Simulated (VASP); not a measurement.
# Si15GeC15 (a cell with a defect) in VASP: single point with PBE

Aim: the single point of Si15GeC15 (a cell with a defect) with PBE.

Program: VASP 6.6.1. These are calculated values, not measurements. Logs are shortened: lines on timing, memory, paths and dates and some standing lists are left out, and cuts for length are marked.

### Step 1. The cell of the first run

The cell holds a defect, 31 atoms: a = 7.586 Å, b = 7.586 Å, c = 7.586 Å, α = 109.47°, β = 109.47°, γ = 109.47°.

### Step 2. Single point, PBE

Input file INCAR:

```
SYSTEM = Si15GeC15
PREC = Accurate
ENCUT = 520
EDIFF = 1E-6
ISMEAR = -1
SIGMA = 0.01
LREAL = Auto
LASPH = .TRUE.
NELM = 120
ALGO = Normal
ISIF = 2
LWAVE = .FALSE.
LCHARG = .TRUE.
GGA = PE
LELF = .TRUE.
LVHAR = .TRUE.
NBANDS = 88
NELECT = 132.0
GGA_COMPAT = .FALSE.
```

Input file KPOINTS:

```
Automatic mesh
0
Gamma
  1 1 1
  0.25 0.25 0.25
```

Input file POSCAR:

```
Si15GeC15
1.0
   -4.3797050000      4.3797050000     -4.3797050000
    4.3797050000      4.3797050000      4.3797050000
    4.3797050000     -4.3797050000     -4.3797050000
Si Ge C
15 1 15
Direct
    0.0014923380      0.0011088646      0.7374545774
   -0.0127063352      0.2288930419      0.4781230699
    0.0003448862      0.4895757819      0.2507173428
    0.0019269563      0.7597303928      0.0234423323
    0.2292234294     -0.0129885460      0.4780335662
    0.2474821934      0.5076537118     -0.0070391727
    0.2532473078      0.7528905486      0.7507201969
    0.4899798046      0.0000044524      0.2507172287
    0.5079620659      0.2471029441     -0.0070605212
    0.5148665264      0.5144823681      0.7641417630
    0.5052342566      0.7653625073      0.5084477151
    0.7599177342      0.0015054667      0.0233476912
    0.7532549567      0.2528634919      0.7506996476
    0.7656927807      0.5048761275      0.5084698627
    0.7412557467      0.7408808356      0.2507474819
    0.2907628482      0.2904165920      0.2504425526
    0.0022449001      0.2505036298      0.7453693799
    0.0126461714      0.4931704304      0.5033219132
   -0.0181120646      0.7231560116      0.2507229368
    0.2508599323      0.0018476130      0.7453710923
    0.0807738192      0.0804079270      0.2507389196
    0.2586797513      0.5265118313      0.2506896012
    0.2409592655      0.7596935182     -0.0018656508
    0.4935413458      0.0122519667      0.5032872077
    0.5268869707      0.2583329242      0.2506898296
    0.4944489412      0.4941053107     -0.0052594867
    0.5075734553      0.7558276185      0.7560527478
    0.7235804695     -0.0184575217      0.2507217952
    0.7600524465      0.2405546721     -0.0019008130
    0.7561834644      0.5071761683      0.7560526337
    0.7504567088      0.7501129642      0.5067404083
```

Potentials or basis: VASP PAW PBE potentials, release 64 (Si, Ge_d, C).

Run with:

```sh
> cat potpaw_PBE.64/Si/POTCAR potpaw_PBE.64/Ge_d/POTCAR potpaw_PBE.64/C/POTCAR > POTCAR
> mpirun -np 1 vasp_std > vasp.out
```

OUTCAR:

```text
SYSTEM = Si15GeC15
   PREC = Accurate
   ENCUT = 520
   EDIFF = 1E-6
   ISMEAR = -1
   LREAL = Auto
   LASPH = .TRUE.
   NELM = 120
   ISIF = 2
   GGA = PE
   NELECT = 132.0

 ion  position               nearest neighbor table
   1  0.001  0.001  0.737-  31 1.86  20 1.87  17 1.87  15 3.02   2 3.02   5 3.02  14 3.08  11 3.08
                             7 3.10  13 3.10   9 3.14   6 3.14
   2  0.987  0.229  0.478-  28 1.88  18 1.89  17 1.94  21 2.19  12 2.82   5 3.00   1 3.02   3 3.03
                            15 3.03   8 3.09  14 3.09  13 3.14
   3  0.000  0.490  0.251-  19 1.82  18 1.88  29 1.88  22 1.88  12 3.03   2 3.03   9 3.05  14 3.05
                             4 3.09   5 3.09   7 3.10  13 3.10  11 3.13   6 3.13
   4  0.002  0.760  0.023-  19 1.88  23 1.89  30 1.94  21 2.19   5 2.82  12 3.00  10 3.02   8 3.03
                            15 3.03   3 3.09   6 3.09  13 3.14
   5  0.229  0.987  0.478-  19 1.88  24 1.89  20 1.94  21 2.19   4 2.82   2 3.00   1 3.02  15 3.03
                             8 3.03   3 3.09  11 3.09   7 3.14
   6  0.247  0.508  0.993-  22 1.88  17 1.90  26 1.91  23 1.92  16 2.95   7 3.02   8 3.05  15 3.06
                            13 3.06  10 3.08   4 3.09   3 3.13   1 3.14
   7  0.253  0.753  0.751-  18 1.89  23 1.89  20 1.91  27 1.91   6 3.02  14 3.02   9 3.06  11 3.06
                             1 3.10   8 3.10   3 3.10  10 3.10  12 3.14   5 3.14
   8  0.490  0.000  0.251-  28 1.82  24 1.88  23 1.88  25 1.88   4 3.03   5 3.03   6 3.05  11 3.05
                            12 3.09   2 3.09  13 3.10   7 3.10  14 3.13   9 3.13
   9  0.508  0.247  0.993-  25 1.88  20 1.90  26 1.91  29 1.92  16 2.95  13 3.02   3 3.05   7 3.06
                            15 3.06  10 3.08  12 3.09   8 3.13   1 3.14
  10  0.515  0.514  0.764-  26 1.86  30 1.87  27 1.87  15 3.02  12 3.02   4 3.02   9 3.08   6 3.08
                            13 3.10   7 3.10  14 3.14  11 3.14
  11  0.505  0.765  0.508-  22 1.88  27 1.90  31 1.91  24 1.92  16 2.95  13 3.02   8 3.05  15 3.06
                             7 3.06   1 3.08   5 3.09   3 3.13  10 3.14
  12  0.760  0.002  0.023-  28 1.88  29 1.89  27 1.94  21 2.19   2 2.82   4 3.00  10 3.02   3 3.03
                            15 3.03   8 3.09   9 3.09   7 3.14
  13  0.753  0.253  0.751-  29 1.89  24 1.89  30 1.91  17 1.91  11 3.02   9 3.02   6 3.06  14 3.06
                             1 3.10   8 3.10  10 3.10   3 3.10   2 3.14   4 3.14
  14  0.766  0.505  0.508-  25 1.88  30 1.90  31 1.91  18 1.92  16 2.95   7 3.02   3 3.05  15 3.06
                            13 3.06   1 3.08   2 3.09   8 3.13  10 3.14
  15  0.741  0.741  0.251-  19 1.87  28 1.87  31 1.90  26 1.90  10 3.02   1 3.02   5 3.03   4 3.03
                             2 3.03  12 3.03  11 3.06  14 3.06   6 3.06   9 3.06
  16  0.291  0.290  0.250-  21 1.84  22 1.89  25 1.89   9 2.95   6 2.95  14 2.95  11 2.95
  17  0.002  0.251  0.745-   1 1.87   6 1.90  13 1.91   2 1.94
  18  0.013  0.493  0.503-   3 1.88   2 1.89   7 1.89  14 1.92
  19  0.982  0.723  0.251-   3 1.82  15 1.87   4 1.88   5 1.88
  20  0.251  0.002  0.745-   1 1.87   9 1.90   7 1.91   5 1.94
  21  0.081  0.080  0.251-  16 1.84   4 2.19   5 2.19  12 2.19   2 2.19
  22  0.259  0.527  0.251-   6 1.88  11 1.88   3 1.88  16 1.89
  23  0.241  0.760  0.998-   8 1.88   4 1.89   7 1.89   6 1.92
  24  0.494  0.012  0.503-   8 1.88   5 1.89  13 1.89  11 1.92
  25  0.527  0.258  0.251-   9 1.88  14 1.88   8 1.88  16 1.89
  26  0.494  0.494  0.995-  10 1.86  15 1.90   6 1.91   9 1.91
  27  0.508  0.756  0.756-  10 1.87  11 1.90   7 1.91  12 1.94
  28  0.724  0.982  0.251-   8 1.82  15 1.87  12 1.88   2 1.88
  29  0.760  0.241  0.998-   3 1.88  12 1.89  13 1.89   9 1.92
  30  0.756  0.507  0.756-  10 1.87  14 1.90  13 1.91   4 1.94
  31  0.750  0.750  0.507-   1 1.86  15 1.90  11 1.91  14 1.91

  LATTYP: Found a body centered cubic cell.
 ALAT       =     8.7594100000

  Lattice vectors:

 A1 = (  -4.3797050000,   4.3797050000,  -4.3797050000)
 A2 = (   4.3797050000,   4.3797050000,   4.3797050000)
 A3 = (   4.3797050000,  -4.3797050000,  -4.3797050000)

Analysis of symmetry for initial positions (statically):
=====================================================================
 Subroutine PRICEL returns:
 Original cell was already a primitive cell.

 Routine SETGRP: Setting up the symmetry group for a
 body centered cubic supercell.

 Subroutine GETGRP returns: Found  1 space group operations
 (whereof  1 operations were pure point group operations)
 out of a pool of 48 trial point group operations.

The static configuration has the point symmetry C_1 .

Analysis of symmetry for dynamics (positions and initial velocities):
=====================================================================
 Subroutine PRICEL returns:
 Original cell was already a primitive cell.

 Routine SETGRP: Setting up the symmetry group for a
 body centered cubic supercell.

 Subroutine GETGRP returns: Found  1 space group operations
 (whereof  1 operations were pure point group operations)
 out of a pool of 48 trial point group operations.

[... 97 lines left out ...]
  Cartesian coordinates                     Fractional coordinates (reciprocal lattice)
     0.000000000  0.114162940 -0.114162940     1.000000000  0.000000000  0.000000000
     0.114162940  0.114162940  0.000000000     0.000000000  1.000000000  0.000000000
     0.114162940  0.000000000 -0.114162940     0.000000000  0.000000000  1.000000000

  Length of vectors
     0.161450778  0.161450778  0.161450778

  Shift w.r.t. Gamma in fractional coordinates (k-lattice)
     0.250000000  0.250000000  0.250000000

 Subroutine IBZKPT returns following result:
 ===========================================

 Found      1 irreducible k-points:

 Following reciprocal coordinates:
            Coordinates               Weight
  0.250000  0.250000  0.250000      2.000000
   k-points           NKPTS =      1   k-points in BZ     NKDIM =      1   number of bands    NBANDS=     88
   number of dos      NEDOS =    301   number of ions     NIONS =     31
   total plane-waves  NPLWV = 175616
   dimension x,y,z NGX =    56 NGY =   56 NGZ =   56
   dimension x,y,z NGXF=   112 NGYF=  112 NGZF=  112
   ions per type =              15   1  15
   NGX,Y,Z   is equivalent  to a cutoff of  12.27, 12.27, 12.27 a.u.
   NGXF,Y,Z  is equivalent  to a cutoff of  24.55, 24.55, 24.55 a.u.
 SYSTEM =  Si15GeC15
   PREC   = accura    normal or accurate (medium, high low for compatibility)
   ISTART =      0    job   : 0-new  1-cont  2-samecut
   ICHARG =      2    charge: 1-file 2-atom 10-const
   ISPIN  =      1    spin polarized calculation?
   LNONCOLLINEAR =      F non collinear calculations
   LSORBIT =      F    spin-orbit coupling
   LASPH  =      T    aspherical Exc in radial PAW
   ENCUT  =  520.0 eV  38.22 Ry    6.18 a.u.  14.10 14.10 14.10*2*pi/ulx,y,z
   NELM   =    120;   NELMIN=  2; NELMDL= -5     # of ELM steps
   EDIFF  = 0.1E-05   stopping-criterion for ELM
   LREAL  =      T    real-space projection
   EDIFFG = 0.1E-04   stopping-criterion for IOM
   NSW    =      0    number of steps for IOM
   IBRION =     -1    ionic relax: 0-MD 1-quasi-New 2-CG
   NFREE  =      0    steps in history (QN), initial steepest desc. (CG)
   ISIF   =      2    stress and relaxation
   ISYM   =      2    0-nonsym 1-usesym 2-fastsym
   POTIM  = 0.5000    time-step for ionic-motion
   TEBEG  =    0.0;   TEEND  =   0.0 temperature during run
   PSTRESS=    0.0 pullay stress
   NELECT =     132.0000    total number of electrons
   NUPDOWN=      -1.0000    fix difference up-down
   EMIN   =  10.00;   EMAX   =-10.00  energy-range for DOS
   EFERMI =   0.00;   METHOD = LEGACY
   ISMEAR =    -1;   SIGMA  =   0.01  broadening in eV -4-tet -1-fermi 0-gaus
   EFERMI_NEDOS =   21; number of points for ismear=-14 and -15
   IALGO  =     38    algorithm
   IMIX   =      4    mixing-type and parameters
     AMIX     =   0.40;   BMIX     =  1.00
     AMIX_MAG =   1.60;   BMIX_MAG =  1.00
  volume/ion in A,a.u.               =      10.84        73.15
  Fermi-wavevector in a.u.,A,eV,Ry     =   1.198951  2.265688 19.558137  1.437483
  Thomas-Fermi vector in A             =   2.334826
   LORBIT       =      0    0 simple, 1 ext, 2 COOP (PROOUT), +10 PAW based schemes
   GGA     = PE    functional components
   LHFCALC =     F    Hartree Fock is set to
   AEXX    =    0.0000 exact exchange contribution
   IVDW    =     0    specifies the selected vdW correction
   LEPSILON=     F    determine dielectric tensor
   LRPA    =     F    only Hartree local field effects (RPA)
 non-spin polarized calculation
  energy-cutoff  :      520.00
  volume of cell :      336.04
 maximum number of plane-waves:      9024
 NGX is ok and might be reduce to    56
   NGX = 29   NGY = 29   NGZ = 29

 number of electron     131.9999998 magnetization

 Free energy of the ion-electron system (eV)
  ---------------------------------------------------
  ext. energy  EPLUGINS =         0.00000000
  ---------------------------------------------------
  free energy    TOTEN  =      -237.52749128 eV

  energy without entropy =     -237.52749128  energy(sigma->0) =     -237.52749128

 E-fermi :   8.3503     XC(G=0): -11.1956

 val. band max:        8.0343389991   @ k =   0.2500   0.2500   0.2500
 cond. band min:       8.8358612446   @ k =   0.2500   0.2500   0.2500
 fundamental gap:      0.8015222454
 Fermi energy:         8.3502925843

 k-point     1 :       0.2500    0.2500    0.2500
  band No.  band energies     occupation
      1     -16.4588      2.00000
      2     -16.3293      2.00000
      3     -16.3233      2.00000
      4     -16.1949      2.00000
      5     -16.1718      2.00000
      6      -6.5373      2.00000
[... 70 lines left out ...]
     77      11.8704      0.00000
     78      11.8894      0.00000
 [bands above 78 left out]

------------------------ aborting loop because EDIFF is reached ----------------------------------------

  FORCE on cell =-STRESS in cart. coord.  units (eV):
  Direction    XX          YY          ZZ          XY          YZ          ZX
  --------------------------------------------------------------------------------------
  -------------------------------------------------------------------------------------
  Total      -25.5132088     -2.1365851    -25.5148916     -0.0366419      0.0240012      1.9326642
  in kB     -121.6413126    -10.1867633   -121.6493357     -0.1747004      0.1144322      9.2145135
  external PRESSURE =     -84.4924705 kB  Pullay stress =       0.0000000 kB

 VOLUME and BASIS-vectors are now :
 -----------------------------------------------------------------------------
  energy-cutoff  :      520.00
  volume of cell :      336.04
      direct lattice vectors                 reciprocal lattice vectors
    -4.379705000  4.379705000 -4.379705000     0.000000000  0.114162940 -0.114162940
     4.379705000  4.379705000  4.379705000     0.114162940  0.114162940  0.000000000
     4.379705000 -4.379705000 -4.379705000     0.114162940  0.000000000 -0.114162940

 POSITION                                       TOTAL-FORCE (eV/Angst)
 -----------------------------------------------------------------------------------
      3.22815     -3.21844     -3.23151         0.006793      0.001345     -0.004267
     -1.22753      3.23250     -5.41561         0.006350     -0.002346     -0.003394
      3.24075      1.04764      1.04462         0.003351      0.011385      0.005303
      3.42163      3.23316      3.21628        -0.011255     -0.007515      0.002650
      5.41253      3.23310      1.22524         0.004178     -0.008280     -0.015351
      5.48835     -1.04160     -3.20940        -0.000104     -0.005693     -0.001344
[... 23 lines left out ...]
      2.22071      2.22186     -4.40187        -0.011080      0.000700      0.011359
      2.21787      4.35268     -2.22088        -0.013089      0.003938      0.009345
 -----------------------------------------------------------------------------------
    total drift:                                0.001903     -0.026576     -0.014297

  FREE ENERGIE OF THE ION-ELECTRON SYSTEM (eV)
  ---------------------------------------------------
  free  energy   TOTEN  =      -237.5274912832 eV

  energy  without entropy=     -237.5274912832  energy(sigma->0) =     -237.52749128
```

Run time: 100 s. Hardware: 1 thread of Intel Xeon 8481C, shared host; peak memory 0.41 GiB.

Results:

- Free energy: -237.5275 eV
- Largest force: 0.054 eV/Å

Forces in eV/Å, atoms in the order of the input:
```
Si   0.007  0.001 -0.004
Si   0.006 -0.002 -0.003
Si   0.003  0.011  0.005
Si  -0.011 -0.008  0.003
Si   0.004 -0.008 -0.015
Si   0.000 -0.006 -0.001
Si  -0.001 -0.001  0.002
Si  -0.005  0.010 -0.003
Si   0.001 -0.001 -0.003
Si  -0.002  0.003  0.006
Si  -0.003 -0.006 -0.001
Si  -0.003 -0.002  0.003
Si   0.000 -0.001  0.000
Si  -0.004  0.000  0.003
Si   0.001  0.002 -0.001
Ge  -0.003 -0.026  0.000
C    0.015 -0.005 -0.014
C    0.001  0.006  0.005
C    0.000  0.001  0.004
C    0.014  0.001 -0.013
C   -0.001  0.054 -0.002
C   -0.019 -0.023 -0.016
C    0.003  0.008  0.000
C   -0.001  0.007  0.002
C    0.019 -0.025  0.021
C    0.012  0.006 -0.016
C   -0.015 -0.002  0.013
C    0.000 -0.005  0.003
C    0.006  0.008  0.003
C   -0.011  0.001  0.011
C   -0.013  0.004  0.009
```

Levels at points of the mesh, in eV from the Fermi level:
| k point | band 62 | band 63 | band 64 | band 65 | band 66 | band 67 | band 68 | band 69 | band 70 | band 71 |
| --- | --- | --- | --- | --- | --- | --- | --- | --- | --- | --- |
| (0.25, 0.25, 0.25) | -1.25 | -1.14 | -1.06 | -0.90 | -0.32 | 0.49 | 1.80 | 1.81 | 2.00 | 2.77 |

Caveat: the k points lie up to 1.01 Å⁻¹ apart, too coarse for converged energies, forces and pressures; the cell carries a net charge on a neutralising background, which shifts energy and pressure; the cell is charged against a uniform background, so pressure and absolute levels hang on convention.
